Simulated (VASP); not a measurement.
# LiHF2 (R-3m) in VASP: electric field gradients with r2SCAN

Aim: the electric field gradients of LiHF2 with r2SCAN.

Program: VASP 6.6.1. These are calculated values, not measurements. Logs are shortened: lines on timing, memory, paths and dates and some standing lists are left out, and cuts for length are marked.

### 1 The cell of the first run

The structure is trigonal, space group R-3m (No. 166). Conventional cell: a = 2.934 Å, b = 2.934 Å, c = 13.100 Å, α = 90.00°, β = 90.00°, γ = 120.00°. Within 2.6 Å of Li (site symmetry -3m) lie 6 F at 1.99 Å. Within 1.5 Å of H (site symmetry -3m) lie 2 F at 1.14 Å. F (site symmetry 3m) has 1 H at 1.14 Å within 1.5 Å.

### 2 Electric field gradients, r2SCAN

POSCAR

```
LiHF2
1.0
    1.4669835874      0.8469633691      4.3666887241
   -1.4669835874      0.8469633691      4.3666887241
    0.0000000000     -1.6939267382      4.3666887241
Li H F
1 1 2
Direct
    0.0000000000      0.0000000000      0.0000000000
    0.5000000000      0.5000000000      0.5000000000
    0.4133018800      0.4133018800      0.4133018800
    0.5866981200      0.5866981200      0.5866981200
```

INCAR.step1

```
ALGO = Normal ; EDIFF = 1E-4
ENCUT = 520 ; GGA = PE
ISMEAR = -1 ; LASPH = True
LCHARG = False ; LREAL = False
LWAVE = True ; NBANDS = 17
NELM = 60 ; PREC = Accurate
SIGMA = 0.01
```

INCAR.step2

```
ALGO = Normal ; EDIFF = 1E-8
ENCUT = 520 ; ISIF = 2
ISMEAR = -1 ; ISTART = 1
LASPH = True ; LCHARG = False
LEFG = True ; LMIXTAU = True
LREAL = False ; LWAVE = False
METAGGA = R2SCAN ; NBANDS = 17
NELM = 60 ; PREC = Accurate
SIGMA = 0.01
```

KPOINTS

```
k-points
0
Gamma
  9 9 9
```

Potentials or basis: VASP PAW PBE potentials, release 64 (Li_sv, H, F).

Run with:

```console
> cat potpaw_PBE.64/Li_sv/POTCAR potpaw_PBE.64/H/POTCAR potpaw_PBE.64/F/POTCAR > POTCAR
> cp INCAR.step1 INCAR
> mpirun -np 1 vasp_std > vasp.out
> cp INCAR.step2 INCAR
> mpirun -np 1 vasp_std > vasp.out
```

OUTCAR:

```text
EDIFF = 1E-8
   ENCUT = 520
   ISIF = 2
   ISMEAR = -1
   ISTART = 1
   LASPH = True
   LREAL = False
   METAGGA = R2SCAN
   NELM = 60
   PREC = Accurate

 ion  position               nearest neighbor table
   1  0.000  0.000  0.000-   4 1.99   4 1.99   3 1.99   3 1.99   4 1.99   3 1.99
   2  0.500  0.500  0.500-   3 1.14   4 1.14
   3  0.413  0.413  0.413-   2 1.14   1 1.99   1 1.99   1 1.99
   4  0.587  0.587  0.587-   2 1.14   1 1.99   1 1.99   1 1.99

  LATTYP: Found a trigonal (rhomboedric) cell.
 ALAT       =     4.6837333621
 COS(alpha) =     0.8038012759

  Lattice vectors:

 A1 = (   1.4669835874,   0.8469633691,   4.3666887241)
 A2 = (  -1.4669835874,   0.8469633691,   4.3666887241)
 A3 = (   0.0000000000,  -1.6939267382,   4.3666887241)

Analysis of symmetry for initial positions (statically):
=====================================================================
 Subroutine PRICEL returns:
 Original cell was already a primitive cell.

 Routine SETGRP: Setting up the symmetry group for a
 trigonal (rhombohedral) supercell.

 Subroutine GETGRP returns: Found 12 space group operations
 (whereof 12 operations were pure point group operations)
 out of a pool of 12 trial point group operations.

The static configuration has the point symmetry D_3d.

Analysis of symmetry for dynamics (positions and initial velocities):
=====================================================================
 Subroutine PRICEL returns:
 Original cell was already a primitive cell.

 Routine SETGRP: Setting up the symmetry group for a
 trigonal (rhombohedral) supercell.

 Subroutine GETGRP returns: Found 12 space group operations
 (whereof 12 operations were pure point group operations)
 out of a pool of 12 trial point group operations.

The dynamic configuration has the point symmetry D_3d.

 Subroutine INISYM returns: Found 12 space group operations
 (whereof 12 operations are pure point group operations),
 and found     1 'primitive' translations

----------------------------------------------------------------------------------------

                                     Primitive cell

[... 137 lines left out ...]
  free energy    TOTEN  =       -21.93253886 eV

  energy without entropy =      -21.93253886  energy(sigma->0) =      -21.93253886

 E-fermi :  -2.9630     XC(G=0):  -9.8071

 val. band max:       -3.2779319764   @ k =   0.4444   0.4444   0.4444
 cond. band min:       5.9912490758   @ k =   0.0000   0.0000   0.0000
 fundamental gap:      9.2691810522
 Fermi energy:        -2.9629727563

 k-point     1 :       0.0000    0.0000    0.0000
  band No.  band energies     occupation
      1     -44.8729      2.00000
      2     -25.5449      2.00000
      3     -24.0701      2.00000
      4      -9.1127      2.00000
      5      -3.6863      2.00000
      6      -3.6863      2.00000
[... 457 lines left out ...]
      4      -8.1351      2.00000
      5      -5.8109      2.00000
      6      -4.8188      2.00000
[... 9 lines left out ...]
     16      18.1874      0.00000
     17      21.7277      0.00000

 [... further k-points ...]

------------------------ aborting loop because EDIFF is reached ----------------------------------------

  FORCE on cell =-STRESS in cart. coord.  units (eV):
  Direction    XX          YY          ZZ          XY          YZ          ZX
  --------------------------------------------------------------------------------------
  -------------------------------------------------------------------------------------
  Total        0.0249291      0.0249291      0.0986943      0.0000000     -0.0000000     -0.0000000
  in kB        1.2269422      1.2269422      4.8574620      0.0000000     -0.0000000     -0.0000000
  external PRESSURE =       2.4371155 kB  Pullay stress =       0.0000000 kB

 VOLUME and BASIS-vectors are now :
 -----------------------------------------------------------------------------
  energy-cutoff  :      520.00
  volume of cell :       32.55
      direct lattice vectors                 reciprocal lattice vectors
     1.466983587  0.846963369  4.366688724     0.340835442  0.196781434  0.076335492
    -1.466983587  0.846963369  4.366688724    -0.340835442  0.196781434  0.076335492
     0.000000000 -1.693926738  4.366688724     0.000000000 -0.393562869  0.076335492

 POSITION                                       TOTAL-FORCE (eV/Angst)
 -----------------------------------------------------------------------------------
      0.00000      0.00000      0.00000        -0.000000      0.000000     -0.000000
      0.00000      0.00000      6.55003         0.000000      0.000000     -0.000000
      0.00000      0.00000      5.41428        -0.000000      0.000000     -0.012663
      0.00000      0.00000      7.68578        -0.000000     -0.000000      0.012663
 -----------------------------------------------------------------------------------
    total drift:                                0.000000     -0.000000      0.000000

  FREE ENERGIE OF THE ION-ELECTRON SYSTEM (eV)
  ---------------------------------------------------
  free  energy   TOTEN  =       -21.9325388566 eV

  energy  without entropy=      -21.9325388566  energy(sigma->0) =      -21.93253886

 Electric field gradients (V/A^2)
---------------------------------------------------------------------
 ion       V_xx      V_yy      V_zz      V_xy      V_xz      V_yz
---------------------------------------------------------------------
   1       0.062     0.062    -0.124    -0.000     0.000    -0.000
   2      -4.710    -4.710     9.420     0.000    -0.000    -0.000
   3     -51.990   -51.990   103.980    -0.000     0.000    -0.000
   4     -51.990   -51.990   103.980     0.000     0.000    -0.000
---------------------------------------------------------------------

 Electric field gradients after diagonalization (V/A^2)
 (convention: |V_zz| > |V_xx| > |V_yy|)
----------------------------------------------------------------------
 ion       V_xx      V_yy      V_zz     asymmetry (V_yy - V_xx)/ V_zz
----------------------------------------------------------------------
   1       0.062     0.062    -0.124       0.000
   2      -4.710    -4.710     9.420       0.000
   3     -51.990   -51.990   103.980       0.000
   4     -51.990   -51.990   103.980       0.000
----------------------------------------------------------------------

           NMR quadrupolar parameters

 Cq : quadrupolar parameter    Cq=e*Q*V_zz/h
 eta: asymmetry parameters     (V_yy - V_xx)/ V_zz
 Q  : nuclear electric quadrupole moment in mb (millibarn)
----------------------------------------------------------------------
 ion       Cq(MHz)       eta       Q (mb)
----------------------------------------------------------------------
   1      -0.000       0.000       1.000
   2       0.023       0.000       1.000
   3       0.251       0.000       1.000
   4       0.251       0.000       1.000
----------------------------------------------------------------------
```

OUTCAR.step1:

```text
EDIFF = 1E-4
   ENCUT = 520
   GGA = PE
   ISMEAR = -1
   LASPH = True
   LREAL = False
[... 707 lines left out ...]
      0.00000      0.00000      6.55003         0.000000     -0.000000      0.000000
      0.00000      0.00000      5.41428        -0.000000     -0.000000     -0.119396
      0.00000      0.00000      7.68578        -0.000000      0.000000      0.119396
 -----------------------------------------------------------------------------------
    total drift:                                0.000000     -0.000000      0.000000

  FREE ENERGIE OF THE ION-ELECTRON SYSTEM (eV)
  ---------------------------------------------------
  free  energy   TOTEN  =       -18.1870589740 eV

  energy  without entropy=      -18.1870589740  energy(sigma->0) =      -18.18705897
```

It took 2.9 min on 1 thread of Intel Xeon 6975P-C (Granite Rapids), shared host; peak memory 0.23 GiB.

What came out:

* Free energy: -21.9325 eV
* Largest force: 0.013 eV/Å
* Band gap on the k mesh: 9.27 eV (least direct gap 9.47 eV)
* Largest electric field gradient by atom: Li -0.1; H +9.4; F +104.0 V/Å²

Forces in eV/Å, atoms in the order of the input:
```
Li   0.000  0.000  0.000
H    0.000  0.000  0.000
F    0.000  0.000 -0.013
F    0.000  0.000  0.013
```

Electric field gradients, principal values (V/Å²):
```
atom    least   middle  greatest (by size)
1 Li    0.062    0.062              -0.124
 2 H   -4.710   -4.710               9.420
 3 F  -51.990  -51.990             103.980
 4 F  -51.990  -51.990             103.980
```

Caveat: the cutoff is under 1.25 times the usual one of these potentials, so pressure, stress and relaxed cells hold a basis-set (Pulay) error; without QUAD_EFG the Cq values of the log hold for a quadrupole moment of 1 mb, not for the nuclei; the PAW data sets were made with another functional, which shifts forces and pressure a little.
